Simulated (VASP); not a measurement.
# Be3Mo (Pm-3n) in VASP: further runs

The runs below take Be3Mo through single point, with PBE.

All numbers are computed with VASP 6.6.1; they aren't measurements. Logs are shortened: lines on timing, memory, paths and dates and some standing lists are left out, and cuts for length are marked.

## (1) The cell of the first run

It takes space group Pm-3n (No. 223, cubic). The conventional cell has a = 4.267 Å, b = 4.267 Å, c = 4.267 Å, α = 90.00°, β = 90.00°, γ = 90.00°. Be (site symmetry -4m2) has 10 Be at 2.13 to 2.61 Å and 4 Mo at 2.39 Å within 2.8 Å. Within 3.2 Å of Mo (site symmetry m-3) lie 12 Be at 2.39 Å.

## (2) Single point, PBE

INCAR

```
PREC     = Accurate       # precision mode
ENCUT    = 600            # plane-wave cutoff, eV
EDIFF    = 1E-6           # SCF threshold, eV
ISMEAR   = 0              # smearing method
SIGMA    = 0.1            # smearing width, eV
LREAL    = False          # projectors in reciprocal space
LASPH    = True           # aspherical terms in the spheres
NELM     = 120            # most SCF steps
ALGO     = Normal         # electronic algorithm
ISIF     = 2              # what is computed and relaxed
LWAVE    = False          # write WAVECAR
LCHARG   = False          # write CHGCAR
GGA      = PE             # functional
NBANDS   = 30             # bands
GGA_COMPAT= False
```

KPOINTS

```
regular mesh
0
Gamma
  4 4 4
```

POSCAR

```
Be3Mo
1.0
    4.2667471041      0.0000000000      0.0000000000
    0.0000000000      4.2667471041      0.0000000000
    0.0000000000      0.0000000000      4.2667471041
Be Mo
6 2
Direct
    0.0000000000      0.5000000000      0.2500000000
    0.0000000000      0.5000000000      0.7500000000
    0.2500000000      0.0000000000      0.5000000000
    0.7500000000      0.0000000000      0.5000000000
    0.5000000000      0.7500000000      0.0000000000
    0.5000000000      0.2500000000      0.0000000000
    0.0000000000      0.0000000000      0.0000000000
    0.5000000000      0.5000000000      0.5000000000
```

Potentials or basis: VASP PAW PBE potentials, release 64 (Be, Mo_sv).

Run with:

```sh
> cat potpaw_PBE.64/Be/POTCAR potpaw_PBE.64/Mo_sv/POTCAR > POTCAR
> mpirun -np 1 vasp_std > vasp.out
```

OUTCAR:

```text
PREC = Accurate
   ENCUT = 600
   EDIFF = 1E-6
   ISMEAR = 0
   LREAL = False
   LASPH = True
   NELM = 120
   ISIF = 2
   GGA = PE

 ion  position               nearest neighbor table
   1  0.000  0.500  0.250-   2 2.13   2 2.13   8 2.39   7 2.39   7 2.39   8 2.39
   2  0.000  0.500  0.750-   1 2.13   1 2.13   8 2.39   7 2.39   7 2.39   8 2.39
   3  0.250  0.000  0.500-   4 2.13   4 2.13   8 2.39   7 2.39   8 2.39   7 2.39
   4  0.750  0.000  0.500-   3 2.13   3 2.13   8 2.39   7 2.39   8 2.39   7 2.39
   5  0.500  0.750  0.000-   6 2.13   6 2.13   8 2.39   8 2.39   7 2.39   7 2.39
   6  0.500  0.250  0.000-   5 2.13   5 2.13   8 2.39   8 2.39   7 2.39   7 2.39
   7  0.000  0.000  0.000-   1 2.39   2 2.39   3 2.39   4 2.39   5 2.39   6 2.39   3 2.39   4 2.39
                             1 2.39   2 2.39   5 2.39   6 2.39
   8  0.500  0.500  0.500-   1 2.39   2 2.39   3 2.39   4 2.39   5 2.39   6 2.39   5 2.39   6 2.39
                             3 2.39   4 2.39   1 2.39   2 2.39

  LATTYP: Found a simple cubic cell.
 ALAT       =     4.2667471041

  Lattice vectors:

 A1 = (   4.2667471041,   0.0000000000,   0.0000000000)
 A2 = (   0.0000000000,   4.2667471041,   0.0000000000)
 A3 = (   0.0000000000,   0.0000000000,   4.2667471041)

Analysis of symmetry for initial positions (statically):
=====================================================================
 Subroutine PRICEL returns:
 Original cell was already a primitive cell.

 Routine SETGRP: Setting up the symmetry group for a
 simple cubic supercell.

 Subroutine GETGRP returns: Found 48 space group operations
 (whereof 24 operations were pure point group operations)
 out of a pool of 48 trial point group operations.

The static configuration has the point symmetry T_h .
 The point group associated with its full space group is O_h .

Analysis of symmetry for dynamics (positions and initial velocities):
=====================================================================
 Subroutine PRICEL returns:
 Original cell was already a primitive cell.

 Routine SETGRP: Setting up the symmetry group for a
 simple cubic supercell.

 Subroutine GETGRP returns: Found 48 space group operations
 (whereof 24 operations were pure point group operations)
 out of a pool of 48 trial point group operations.

The dynamic configuration has the point symmetry T_h .
 The point group associated with its full space group is O_h .

 Subroutine INISYM returns: Found 48 space group operations
 (whereof 24 operations are pure point group operations),
 and found     1 'primitive' translations

----------------------------------------------------------------------------------------

                                     Primitive cell

  volume of cell :      77.6767

  direct lattice vectors                    reciprocal lattice vectors
     4.266747104  0.000000000  0.000000000     0.234370582  0.000000000  0.000000000
     0.000000000  4.266747104  0.000000000     0.000000000  0.234370582  0.000000000
     0.000000000  0.000000000  4.266747104     0.000000000  0.000000000  0.234370582

  length of vectors
     4.266747104  4.266747104  4.266747104     0.234370582  0.234370582  0.234370582

  position of ions in fractional coordinates (direct lattice)
     0.000000000  0.500000000  0.250000000
     0.000000000  0.500000000  0.750000000
     0.250000000  0.000000000  0.500000000
     0.750000000  0.000000000  0.500000000
     0.500000000  0.750000000  0.000000000
     0.500000000  0.250000000  0.000000000
     0.000000000  0.000000000  0.000000000
     0.500000000  0.500000000  0.500000000

  ion indices of the primitive-cell ions
   primitive index   ion index
                 1           1
                 2           2
                 3           3
                 4           4
                 5           5
                 6           6
                 7           7
                 8           8

----------------------------------------------------------------------------------------

 KPOINTS: regular mesh

Automatic generation of k-mesh.
 Grid dimensions read from file:
 generate k-points for:    4    4    4

 Generating k-lattice:

  Cartesian coordinates                     Fractional coordinates (reciprocal lattice)
     0.058592645  0.000000000  0.000000000     0.250000000  0.000000000  0.000000000
     0.000000000  0.058592645  0.000000000     0.000000000  0.250000000  0.000000000
     0.000000000  0.000000000  0.058592645     0.000000000  0.000000000  0.250000000

  Length of vectors
     0.058592645  0.058592645  0.058592645

  Shift w.r.t. Gamma in fractional coordinates (k-lattice)
     0.000000000  0.000000000  0.000000000

 Subroutine IBZKPT returns following result:
 ===========================================

 Found     10 irreducible k-points:

 Following reciprocal coordinates:
            Coordinates               Weight
  0.000000  0.000000  0.000000      1.000000
  0.250000  0.000000  0.000000      6.000000
  0.500000  0.000000  0.000000      3.000000
  0.250000  0.250000  0.000000     12.000000
  0.500000  0.250000  0.000000     12.000000
  0.500000  0.500000  0.000000      3.000000
  0.250000  0.250000  0.250000      8.000000
  0.500000  0.250000  0.250000     12.000000
  0.500000  0.500000  0.250000      6.000000
  0.500000  0.500000  0.500000      1.000000
   k-points           NKPTS =     10   k-points in BZ     NKDIM =     10   number of bands    NBANDS=     30
   number of dos      NEDOS =    301   number of ions     NIONS =      8
   total plane-waves  NPLWV =  46656
   dimension x,y,z NGX =    36 NGY =   36 NGZ =   36
   dimension x,y,z NGXF=    72 NGYF=   72 NGZF=   72
   ions per type =               6   2
   NGX,Y,Z   is equivalent  to a cutoff of  14.03, 14.03, 14.03 a.u.
   NGXF,Y,Z  is equivalent  to a cutoff of  28.05, 28.05, 28.05 a.u.
 SYSTEM =  unknown system
   PREC   = accura    normal or accurate (medium, high low for compatibility)
   ISTART =      0    job   : 0-new  1-cont  2-samecut
   ICHARG =      2    charge: 1-file 2-atom 10-const
   ISPIN  =      1    spin polarized calculation?
   LNONCOLLINEAR =      F non collinear calculations
   LSORBIT =      F    spin-orbit coupling
   LASPH  =      T    aspherical Exc in radial PAW
   ENCUT  =  600.0 eV  44.10 Ry    6.64 a.u.   8.52  8.52  8.52*2*pi/ulx,y,z
   NELM   =    120;   NELMIN=  2; NELMDL= -5     # of ELM steps
   EDIFF  = 0.1E-05   stopping-criterion for ELM
   LREAL  =      F    real-space projection
   EDIFFG = 0.1E-04   stopping-criterion for IOM
   NSW    =      0    number of steps for IOM
   IBRION =     -1    ionic relax: 0-MD 1-quasi-New 2-CG
   NFREE  =      0    steps in history (QN), initial steepest desc. (CG)
   ISIF   =      2    stress and relaxation
   ISYM   =      2    0-nonsym 1-usesym 2-fastsym
   POTIM  = 0.5000    time-step for ionic-motion
   TEBEG  =    0.0;   TEEND  =   0.0 temperature during run
   PSTRESS=    0.0 pullay stress
   NELECT =      40.0000    total number of electrons
   NUPDOWN=      -1.0000    fix difference up-down
   EMIN   =  10.00;   EMAX   =-10.00  energy-range for DOS
   EFERMI =   0.00;   METHOD = LEGACY
   ISMEAR =     0;   SIGMA  =   0.10  broadening in eV -4-tet -1-fermi 0-gaus
   EFERMI_NEDOS =   21; number of points for ismear=-14 and -15
   IALGO  =     38    algorithm
   IMIX   =      4    mixing-type and parameters
     AMIX     =   0.40;   BMIX     =  1.00
     AMIX_MAG =   1.60;   BMIX_MAG =  1.00
  volume/ion in A,a.u.               =       9.71        65.52
  Fermi-wavevector in a.u.,A,eV,Ry     =   1.312194  2.479686 23.427220  1.721852
  Thomas-Fermi vector in A             =   2.442603
   LORBIT       =      0    0 simple, 1 ext, 2 COOP (PROOUT), +10 PAW based schemes
   GGA     = PE    functional components
   LHFCALC =     F    Hartree Fock is set to
   AEXX    =    0.0000 exact exchange contribution
   IVDW    =     0    specifies the selected vdW correction
   LEPSILON=     F    determine dielectric tensor
   LRPA    =     F    only Hartree local field effects (RPA)
 non-spin polarized calculation
 Gauss-broadening in eV      SIGMA  =   0.10
  energy-cutoff  :      600.00
  volume of cell :       77.68
 maximum number of plane-waves:      2624
 NGX is ok and might be reduce to    36

 number of electron      40.0000006 magnetization

 Free energy of the ion-electron system (eV)
  ---------------------------------------------------
  ext. energy  EPLUGINS =         0.00000000
  ---------------------------------------------------
  free energy    TOTEN  =       -41.51606339 eV

  energy without entropy =      -41.50210034  energy(sigma->0) =      -41.50908186

 E-fermi :   9.0892     XC(G=0): -11.7239

 val. band max:        9.0853659192   @ k =   0.5000   0.2500   0.0000
 cond. band min:       9.2277149085   @ k =   0.2500   0.2500   0.0000
 fundamental gap:      0.1423489893
 Fermi energy:         9.0892482490

 k-point     1 :       0.0000    0.0000    0.0000
  band No.  band energies     occupation
      1     -51.2537      2.00000
      2     -51.2436      2.00000
      3     -25.5070      2.00000
      4     -25.5070      2.00000
      5     -25.5070      2.00000
      6     -25.4386      2.00000
[... 22 lines left out ...]
     29      14.9516      0.00000
     30      14.9516      0.00000

 k-point     2 :       0.2500    0.0000    0.0000
  band No.  band energies     occupation
      1     -51.2521      2.00000
      2     -51.2450      2.00000
      3     -25.5014      2.00000
      4     -25.4970      2.00000
      5     -25.4970      2.00000
      6     -25.4531      2.00000
[... 22 lines left out ...]
     29      14.8204      0.00000
     30      15.5301      0.00000

 k-point     3 :       0.5000    0.0000    0.0000
  band No.  band energies     occupation
      1     -51.2485      2.00000
      2     -51.2485      2.00000
      3     -25.4817      2.00000
      4     -25.4817      2.00000
      5     -25.4737      2.00000
      6     -25.4737      2.00000
[... 220 lines left out ...]
     29      16.1334      0.00000
     30      16.7958      0.00000

 k-point    10 :       0.5000    0.5000    0.5000
  band No.  band energies     occupation
      1     -51.2482      2.00000
      2     -51.2482      2.00000
      3     -25.4813      2.00000
      4     -25.4813      2.00000
      5     -25.4813      2.00000
      6     -25.4813      2.00000
[... 22 lines left out ...]
     29      16.9206      0.00000
     30      16.9206      0.00000

------------------------ aborting loop because EDIFF is reached ----------------------------------------

  FORCE on cell =-STRESS in cart. coord.  units (eV):
  Direction    XX          YY          ZZ          XY          YZ          ZX
  --------------------------------------------------------------------------------------
  -------------------------------------------------------------------------------------
  Total        5.9775214      5.9775214      5.9775214     -0.0000000      0.0000000      0.0000000
  in kB      123.2937363    123.2937363    123.2937363     -0.0000000      0.0000000      0.0000000
  external PRESSURE =     123.2937363 kB  Pullay stress =       0.0000000 kB

 VOLUME and BASIS-vectors are now :
 -----------------------------------------------------------------------------
  energy-cutoff  :      600.00
  volume of cell :       77.68
      direct lattice vectors                 reciprocal lattice vectors
     4.266747104  0.000000000  0.000000000     0.234370582  0.000000000  0.000000000
     0.000000000  4.266747104  0.000000000     0.000000000  0.234370582  0.000000000
     0.000000000  0.000000000  4.266747104     0.000000000  0.000000000  0.234370582

 POSITION                                       TOTAL-FORCE (eV/Angst)
 -----------------------------------------------------------------------------------
      0.00000      2.13337      1.06669         0.000000     -0.000000      0.000000
      0.00000      2.13337      3.20006        -0.000000      0.000000     -0.000000
      1.06669      0.00000      2.13337        -0.000000     -0.000000     -0.000000
      3.20006      0.00000      2.13337         0.000000      0.000000     -0.000000
      2.13337      3.20006      0.00000        -0.000000     -0.000000      0.000000
      2.13337      1.06669      0.00000         0.000000     -0.000000     -0.000000
      0.00000      0.00000      0.00000         0.000000     -0.000000      0.000000
      2.13337      2.13337      2.13337         0.000000     -0.000000      0.000000
 -----------------------------------------------------------------------------------
    total drift:                                0.000000      0.000000      0.000000

  FREE ENERGIE OF THE ION-ELECTRON SYSTEM (eV)
  ---------------------------------------------------
  free  energy   TOTEN  =       -41.5160633858 eV

  energy  without entropy=      -41.5021003406  energy(sigma->0) =      -41.50908186
```

Run time: 30 s. Hardware: 1 thread of Intel Xeon (Emerald Rapids), shared host; peak memory 0.2 GiB.

What came out:

* Free energy: -41.5161 eV
* Pressure: 12.3 GPa
* Band gap on the k mesh: zero (bands 20 and 21 overlap by 0.78 eV)

Caveat: the k points lie up to 0.37 Å⁻¹ apart, too coarse for converged energies and pressures of a metal.

## (3) Single point, PBE

This run uses another cell than the first one, of 10.48 Å³/atom.

INCAR: that of step 2 with these lines changed.

```diff
@@ -11,4 +11,6 @@
 LWAVE    = False          # write WAVECAR
-LCHARG   = False          # write CHGCAR
+LCHARG   = True           # write CHGCAR
 GGA      = PE             # functional
+LELF     = True           # ELF
+LVHAR    = True         
 NBANDS   = 30             # bands
```

KPOINTS

```
regular mesh
0
Gamma
  8 8 8
```

POSCAR: that of step 2 with these lines changed.

```diff
@@ -2,5 +2,5 @@
 1.0
-    4.2667471041      0.0000000000      0.0000000000
-    0.0000000000      4.2667471041      0.0000000000
-    0.0000000000      0.0000000000      4.2667471041
+    4.3767596325      0.0000000000      0.0000000000
+    0.0000000000      4.3767596325      0.0000000000
+    0.0000000000      0.0000000000      4.3767596325
 Be Mo
```

Potentials or basis: VASP PAW PBE potentials, release 64 (Be, Mo_sv).

Run with:

```sh
> cat potpaw_PBE.64/Be/POTCAR potpaw_PBE.64/Mo_sv/POTCAR > POTCAR
> mpirun -np 1 vasp_std > vasp.out
```

Run time: 65 s. Hardware: 1 thread of Intel Xeon 8481C, shared host; peak memory 0.26 GiB.

Results (log left out):

```
Free energy            : -41.6666 eV
Pressure               : 0.1 GPa
Band gap on the k mesh : zero (bands 20 and 21 overlap by 0.78 eV)
```

Levels at points of the mesh, in eV from the Fermi level:
```csv
k point,band 18,band 19,band 20,band 21,band 22,band 23
"(0.00, 0.00, 0.00)",-1.92,-1.92,-0.72,0.11,0.11,0.11
"(0.50, 0.00, 0.00)",-1.36,-1.35,-1.35,0.31,0.31,2.68
"(0.50, 0.50, 0.00)",-0.92,-0.92,0.61,0.78,0.85,0.85
"(0.50, 0.50, 0.50)",-0.90,-0.90,-0.90,1.09,1.09,1.09
```

The gap in the log of VASP goes by the Fermi energy; the results here count the filled bands.